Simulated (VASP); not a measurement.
# SiO2 (P4_2/mnm) in VASP: notebook

The runs below take SiO2 through single point, relaxation of cell and atoms, with r2SCAN.

Everything below comes from runs of VASP 6.6.1. Logs are shortened: lines on timing, memory, paths and dates and some standing lists are left out, and cuts for length are marked.

## 1. The cell of the first run

The structure is tetragonal, space group P4_2/mnm (No. 136). Conventional cell: a = 4.185 Å, b = 4.185 Å, c = 2.669 Å, α = 90.00°, β = 90.00°, γ = 90.00°. Si (site symmetry mmm) has 6 O at 1.76 to 1.81 Å within 2.3 Å. Within 2.3 Å of O (site symmetry m2m) lie 3 Si at 1.76 to 1.81 Å and 1 O at 2.30 Å.

## 2. Single point, r2SCAN

POSCAR

```
SiO2
1.0
    4.1851790999      0.0000000000      0.0000000000
    0.0000000000      4.1851790999      0.0000000000
    0.0000000000      0.0000000000      2.6688303117
Si O
2 4
Direct
    0.0000000000      0.0000000000      0.0000000000
    0.5000000000      0.5000000000      0.5000000000
    0.3061001768      0.3061001768      0.0000000000
    0.1938998232      0.8061001768      0.5000000000
    0.6938998232      0.6938998232      0.0000000000
    0.8061001768      0.1938998232      0.5000000000
```

INCAR.step1

```
  PREC = Accurate
  ENCUT = 660
  ISMEAR = 0
  SIGMA = 0.02
  LREAL = False
  LASPH = True
  NELM = 120
  NBANDS = 25
  GGA = PE
  ALGO = Normal
  EDIFF = 1E-5
  LWAVE = True
  LCHARG = False
  GGA_COMPAT = False
```

INCAR.step2

```
  PREC = Accurate
  ENCUT = 660
  EDIFF = 1E-6
  ISMEAR = 0
  SIGMA = 0.02
  LREAL = False
  LASPH = True
  NELM = 120
  ALGO = Normal
  ISIF = 2
  LWAVE = False
  LCHARG = False
  METAGGA = R2SCAN
  LMIXTAU = True
  NBANDS = 25
  ISTART = 1
  GGA_COMPAT = False
```

KPOINTS

```
regular mesh
0
Gamma
  6 6 8
```

Potentials or basis: VASP PAW PBE potentials, release 64 (Si, O).

Run with:

```
$ cat potpaw_PBE.64/Si/POTCAR potpaw_PBE.64/O/POTCAR > POTCAR
$ cp INCAR.step1 INCAR
$ mpirun -np 1 vasp_std > vasp.out
$ cp INCAR.step2 INCAR
$ mpirun -np 1 vasp_std > vasp.out
```

OUTCAR:

```text
PREC = Accurate
   ENCUT = 660
   EDIFF = 1E-6
   ISMEAR = 0
   LREAL = False
   LASPH = True
   NELM = 120
   ISIF = 2
   METAGGA = R2SCAN
   ISTART = 1

 ion  position               nearest neighbor table
   1  0.000  0.000  0.000-   4 1.76   6 1.76   4 1.76   6 1.76   5 1.81   3 1.81
   2  0.500  0.500  0.500-   3 1.76   5 1.76   3 1.76   5 1.76   4 1.81   6 1.81
   3  0.306  0.306  0.000-   2 1.76   2 1.76   1 1.81
   4  0.194  0.806  0.500-   1 1.76   1 1.76   2 1.81
   5  0.694  0.694  0.000-   2 1.76   2 1.76   1 1.81
   6  0.806  0.194  0.500-   1 1.76   1 1.76   2 1.81

  LATTYP: Found a simple tetragonal cell.
 ALAT       =     4.1851790999
 C/A-ratio  =     0.6376860459

  Lattice vectors:

 A1 = (   4.1851790999,   0.0000000000,   0.0000000000)
 A2 = (   0.0000000000,   4.1851790999,   0.0000000000)
 A3 = (   0.0000000000,   0.0000000000,   2.6688303117)

Analysis of symmetry for initial positions (statically):
=====================================================================
 Subroutine PRICEL returns:
 Original cell was already a primitive cell.

 Routine SETGRP: Setting up the symmetry group for a
 simple tetragonal supercell.

 Subroutine GETGRP returns: Found 16 space group operations
 (whereof  8 operations were pure point group operations)
 out of a pool of 16 trial point group operations.

The static configuration has the point symmetry D_2h.
 The point group associated with its full space group is D_4h.

Analysis of symmetry for dynamics (positions and initial velocities):
=====================================================================
 Subroutine PRICEL returns:
 Original cell was already a primitive cell.

 Routine SETGRP: Setting up the symmetry group for a
 simple tetragonal supercell.

 Subroutine GETGRP returns: Found 16 space group operations
 (whereof  8 operations were pure point group operations)
 out of a pool of 16 trial point group operations.

The dynamic configuration has the point symmetry D_2h.
 The point group associated with its full space group is D_4h.

 Subroutine INISYM returns: Found 16 space group operations
 (whereof  8 operations are pure point group operations),
 and found     1 'primitive' translations

[... 97 lines left out ...]
   LNONCOLLINEAR =      F non collinear calculations
   LSORBIT =      F    spin-orbit coupling
   LASPH  =      T    aspherical Exc in radial PAW
   ENCUT  =  660.0 eV  48.51 Ry    6.96 a.u.   8.77  8.77  5.59*2*pi/ulx,y,z
   NELM   =    120;   NELMIN=  2; NELMDL=  0     # of ELM steps
   EDIFF  = 0.1E-05   stopping-criterion for ELM
   LREAL  =      F    real-space projection
   EDIFFG = 0.1E-04   stopping-criterion for IOM
   NSW    =      0    number of steps for IOM
   IBRION =     -1    ionic relax: 0-MD 1-quasi-New 2-CG
   NFREE  =      0    steps in history (QN), initial steepest desc. (CG)
   ISIF   =      2    stress and relaxation
   ISYM   =      2    0-nonsym 1-usesym 2-fastsym
   POTIM  = 0.5000    time-step for ionic-motion
   TEBEG  =    0.0;   TEEND  =   0.0 temperature during run
   PSTRESS=    0.0 pullay stress
   NELECT =      32.0000    total number of electrons
   NUPDOWN=      -1.0000    fix difference up-down
   EMIN   =  10.00;   EMAX   =-10.00  energy-range for DOS
   EFERMI =   0.00;   METHOD = LEGACY
   ISMEAR =     0;   SIGMA  =   0.02  broadening in eV -4-tet -1-fermi 0-gaus
   EFERMI_NEDOS =   21; number of points for ismear=-14 and -15
   IALGO  =     38    algorithm
   IMIX   =      4    mixing-type and parameters
     AMIX     =   0.40;   BMIX     =  1.00
     AMIX_MAG =   1.60;   BMIX_MAG =  1.00
  volume/ion in A,a.u.               =       7.79        52.58
  Fermi-wavevector in a.u.,A,eV,Ry     =   1.442808  2.726511 28.323170  2.081694
  Thomas-Fermi vector in A             =   2.561286
   LORBIT       =      0    0 simple, 1 ext, 2 COOP (PROOUT), +10 PAW based schemes
   METAGGA = R2SCAN    functional components
   LHFCALC =     F    Hartree Fock is set to
   AEXX    =    0.0000 exact exchange contribution
   IVDW    =     0    specifies the selected vdW correction
   LEPSILON=     F    determine dielectric tensor
   LRPA    =     F    only Hartree local field effects (RPA)
 non-spin polarized calculation
 Gauss-broadening in eV      SIGMA  =   0.02
  energy-cutoff  :      660.00
  volume of cell :       46.75
 maximum number of plane-waves:      1835
 NGX is ok and might be reduce to    36

 number of electron      32.0000002 magnetization

 Free energy of the ion-electron system (eV)
  ---------------------------------------------------
  ext. energy  EPLUGINS =         0.00000000
  ---------------------------------------------------
  free energy    TOTEN  =       -58.81494697 eV

  energy without entropy =      -58.81494697  energy(sigma->0) =      -58.81494697

 E-fermi :   7.9921     XC(G=0): -12.8658

 val. band max:        7.7829216213   @ k =   0.0000   0.0000   0.0000
 cond. band min:      14.2941353807   @ k =   0.0000   0.0000   0.0000
 fundamental gap:      6.5112137594
 Fermi energy:         7.9921381569

 k-point     1 :       0.0000    0.0000    0.0000
  band No.  band energies     occupation
      1     -15.7454      2.00000
      2     -12.1635      2.00000
      3     -12.1635      2.00000
      4     -11.9044      2.00000
      5      -3.2472      2.00000
      6       1.2781      2.00000
[... 661 lines left out ...]
     24      21.8267      0.00000
     25      22.6201      0.00000

 [... further k-points ...]
[... 5 lines left out ...]
  --------------------------------------------------------------------------------------
  -------------------------------------------------------------------------------------
  Total       -0.1186448     -0.1186448      0.1380400     -0.0000000      0.0000000      0.0000000
  in kB       -4.0664029     -4.0664029      4.7311483     -0.0000000      0.0000000      0.0000000
  external PRESSURE =      -1.1338858 kB  Pullay stress =       0.0000000 kB

 VOLUME and BASIS-vectors are now :
 -----------------------------------------------------------------------------
  energy-cutoff  :      660.00
  volume of cell :       46.75
      direct lattice vectors                 reciprocal lattice vectors
     4.185179100  0.000000000  0.000000000     0.238938401  0.000000000  0.000000000
     0.000000000  4.185179100  0.000000000     0.000000000  0.238938401  0.000000000
     0.000000000  0.000000000  2.668830312     0.000000000  0.000000000  0.374695984

 POSITION                                       TOTAL-FORCE (eV/Angst)
 -----------------------------------------------------------------------------------
      0.00000      0.00000      0.00000         0.000000      0.000000      0.000000
      2.09259      2.09259      1.33442         0.000000      0.000000      0.000000
      1.28108      1.28108      0.00000        -0.012799     -0.012799      0.000000
      0.81151      3.37367      1.33442         0.012799     -0.012799      0.000000
      2.90410      2.90410      0.00000         0.012799      0.012799     -0.000000
      3.37367      0.81151      1.33442        -0.012799      0.012799      0.000000
 -----------------------------------------------------------------------------------
    total drift:                                0.000000     -0.000000      0.000000

  FREE ENERGIE OF THE ION-ELECTRON SYSTEM (eV)
  ---------------------------------------------------
  free  energy   TOTEN  =       -58.8149469696 eV

  energy  without entropy=      -58.8149469696  energy(sigma->0) =      -58.81494697
```

OUTCAR.step1:

```text
PREC = Accurate
   ENCUT = 660
   ISMEAR = 0
   LREAL = False
   LASPH = True
[... 911 lines left out ...]
      1.28108      1.28108      0.00000        -0.070056     -0.070056     -0.000000
      0.81151      3.37367      1.33442         0.070056     -0.070056     -0.000000
      2.90410      2.90410      0.00000         0.070056      0.070056      0.000000
      3.37367      0.81151      1.33442        -0.070056      0.070056     -0.000000
 -----------------------------------------------------------------------------------
    total drift:                                0.000000     -0.000000      0.000000

  FREE ENERGIE OF THE ION-ELECTRON SYSTEM (eV)
  ---------------------------------------------------
  free  energy   TOTEN  =       -46.2969394639 eV

  energy  without entropy=      -46.2969394639  energy(sigma->0) =      -46.29693946
```

Wall time 7.3 min (1 thread of Oxide Virtual Turin-like, shared host); peak memory 0.18 GiB.

What came out:

```yaml
Free_energy: -58.8149 eV
Pressure: -0.1 GPa
Largest_force: 0.018 eV/Å
Band_gap_on_the_k_mesh: 6.51 eV
```

Forces in eV/Å, atoms in the order of the input:
```
Si   0.000  0.000  0.000
Si   0.000  0.000  0.000
O   -0.013 -0.013  0.000
O    0.013 -0.013  0.000
O    0.013  0.013  0.000
O   -0.013  0.013  0.000
```

Stress tensor (GPa, compression positive):
```
-0.41  0.00  0.00
 0.00 -0.41  0.00
 0.00  0.00  0.47
```

Caveat: the PAW data sets were made with another functional, which shifts forces and pressure a little. r2SCAN opens gaps a little over a GGA but as a rule still falls short of measured ones.

## 3. Relaxation of cell and atoms, r2SCAN

POSCAR

```
SiO2
1.0
    4.1865000000      0.0000000000      0.0000000000
    0.0000000000      4.1865000000      0.0000000000
    0.0000000000      0.0000000000      2.6684000000
Si O
2 4
Direct
    0.0000000000      0.0000000000      0.0000000000
    0.5000000000      0.5000000000      0.5000000000
    0.3059000000      0.3059000000      0.0000000000
    0.1941000000      0.8059000000      0.5000000000
    0.6941000000      0.6941000000      0.0000000000
    0.8059000000      0.1941000000      0.5000000000
```

INCAR.step1

```
ALGO     = Normal         # electronic algorithm
EDIFF    = 1E-5           # SCF threshold, eV
EDIFFG   = -0.005         # ionic threshold
ENCUT    = 660            # plane-wave cutoff, eV
GGA      = PE             # functional
GGA_COMPAT= False        
IBRION   = 2              # ionic algorithm
ISIF     = 3              # what is computed and relaxed
ISMEAR   = 0              # smearing method
LASPH    = True           # aspherical terms in the spheres
LCHARG   = False          # write CHGCAR
LREAL    = False          # projectors in reciprocal space
LWAVE    = True           # write WAVECAR
NELM     = 120            # most SCF steps
NELMIN   = 4            
NSW      = 100            # ionic steps
PREC     = Accurate       # precision mode
SIGMA    = 0.02           # smearing width, eV
```

INCAR.step2

```
ALGO     = Normal         # electronic algorithm
EDIFF    = 1E-7           # SCF threshold, eV
EDIFFG   = -0.002         # ionic threshold
ENCUT    = 660            # plane-wave cutoff, eV
GGA_COMPAT= False        
IBRION   = 2              # ionic algorithm
ISIF     = 3              # what is computed and relaxed
ISMEAR   = 0              # smearing method
ISTART   = 1            
LASPH    = True           # aspherical terms in the spheres
LCHARG   = False          # write CHGCAR
LMIXTAU  = True         
LREAL    = False          # projectors in reciprocal space
LWAVE    = False          # write WAVECAR
METAGGA  = R2SCAN         # meta-GGA
NELM     = 120            # most SCF steps
NELMIN   = 4            
NSW      = 100            # ionic steps
PREC     = Accurate       # precision mode
SIGMA    = 0.02           # smearing width, eV
```

KPOINTS

```
k-points
0
Gamma
  6 6 8
```

Potentials or basis: VASP PAW PBE potentials, release 64 (Si, O).

Run with:

```
$ cat potpaw_PBE.64/Si/POTCAR potpaw_PBE.64/O/POTCAR > POTCAR
$ cp INCAR.step1 INCAR
$ mpirun -np 1 vasp_std > vasp.out
$ cp INCAR.step2 INCAR
$ mpirun -np 1 vasp_std > vasp.out
```

It took 26 min on 1 thread of Oxide Virtual Turin-like, shared host; peak memory 0.18 GiB.

The run converged. Its results:

* Free energy: -58.8153 eV
* Relaxed volume: 7.78 Å³/atom
* Relaxed cell: a = 4.181 Å, b = 4.181 Å, c = 2.672 Å, α = 90.00°, β = 90.00°, γ = 90.00°
* Space group after relaxing (to 0.1 Å): P4_2/mnm (No. 136)
* Energy gained by relaxing: 0.1 meV/atom
* Ionic steps: 6
* Pressure after relaxing: 0.0 GPa
* Band gap on the k mesh: 6.51 eV

Step by step:
```csv
step,energy change (eV),largest force (eV/Å),pressure (GPa),volume (Å³)
1,0.0000,0.0281,-0.36,46.77
2,-0.0002,0.0549,0.49,46.65
3,-0.0003,0.0209,0.14,46.70
4,-0.0004,0.0017,-0.17,46.72
5,-0.0004,0.0071,-0.08,46.72
6,-0.0004,0.0018,0.02,46.70
```

Final structure:
```
Si O
1.0
     4.18059    0.00000    0.00000
     0.00000    4.18059    0.00000
     0.00000    0.00000    2.67188
Si O
2 4
Direct
  0.00000 0.00000 0.00000
  0.50000 0.50000 0.50000
  0.30588 0.30588 0.00000
  0.19412 0.80588 0.50000
  0.69412 0.69412 0.00000
  0.80588 0.19412 0.50000
```

Levels at points of the mesh, in eV from the valence-band top:
```tsv
k point	band 12	band 13	band 14	band 15	band 16	band 17	band 18	band 19	band 20
(0.00, 0.00, 0.00)	-3.19	-2.52	-0.88	-0.88	0.00	6.51	7.62	9.45	9.45
(0.50, 0.00, 0.00)	-3.94	-2.72	-2.72	-1.08	-1.08	8.70	8.70	10.03	10.03
(0.50, 0.50, 0.00)	-3.32	-2.70	-2.70	-2.32	-2.32	8.39	8.39	11.04	11.04
(0.00, 0.00, 0.50)	-4.68	-3.12	-3.12	-2.71	-2.71	10.15	10.15	13.74	13.74
(0.50, 0.00, 0.50)	-4.02	-2.31	-2.31	-1.80	-1.80	9.82	9.82	10.92	10.92
(0.50, 0.50, 0.50)	-4.54	-1.78	-1.78	-1.61	-1.61	8.16	8.16	12.03	12.03
```

Caveat: the PAW data sets were made with another functional, which shifts forces and pressure a little. r2SCAN opens gaps a little over a GGA but as a rule still falls short of measured ones.
